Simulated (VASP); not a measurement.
Set up this calculation in VASP 6.6.1, as the native input.

```yaml
Task: single point
Functional: PBEsol
Potentials_or_basis: VASP PAW PBE potentials, release 64 (Ca_sv, O)
Cutoff: 520 eV
k_mesh: 12 × 12 × 12
Occupations: gaussian, width 0.02 eV
Spin: no spin polarisation
Dipole_correction: no
Further_INCAR_settings: ALGO = Normal; EDIFF = 1e-07; NBANDS = 24
```

The structure of CaO lies in POSCAR:

```
CaO
1.0
   -1.7749462479      1.7749462479      8.5505256902
    1.7749462479     -1.7749462479      8.5505256902
    1.7749462479      1.7749462479     -8.5505256902
Ca O
2 2
Direct
    0.3378074155      0.3378074155      0.0000000000
    0.6621925845      0.6621925845      0.0000000000
    0.1931384181      0.1931384181      0.0000000000
    0.8068615819      0.8068615819      0.0000000000
```

This cell differs from its parent crystal: strained and its atoms moved.

One way to write it, as run:

INCAR

```
SYSTEM = CaO
ALGO = Normal
EDIFF = 1E-7
ENCUT = 520
GGA = PS
ISIF = 2
ISMEAR = 0
LASPH = .True.
LCHARG = .False.
LREAL = .False.
LWAVE = .False.
NBANDS = 24
NELM = 100
PREC = Accurate
SIGMA = 0.02
```

KPOINTS

```
k-points
0
Gamma
  12 12 12
  0 0 0
```

Potentials or basis: VASP PAW PBE potentials, release 64 (Ca_sv, O).

Launch:

```bash
$ cat potpaw_PBE.64/Ca_sv/POTCAR potpaw_PBE.64/O/POTCAR > POTCAR
$ mpirun -np 1 vasp_std > vasp.out
```

Results of the run:

```yaml
Pressure: -11.0 GPa
Largest_force: 3.333 eV/Å
Band_gap_on_the_k_mesh: zero (filled and empty bands touch)
```

Caveat: the cell differs from its parent crystal (strained and its atoms moved); the cell stands under tension; semilocal functionals underestimate gaps, and a narrow one can read as zero; the PAW data sets were made with another functional, which shifts forces and pressure a little.

Run time: 36 min on 1 thread of Intel(R) Xeon(R) 6975P-C (Granite Rapids), with other jobs on the host, peak memory 0.9 GiB.
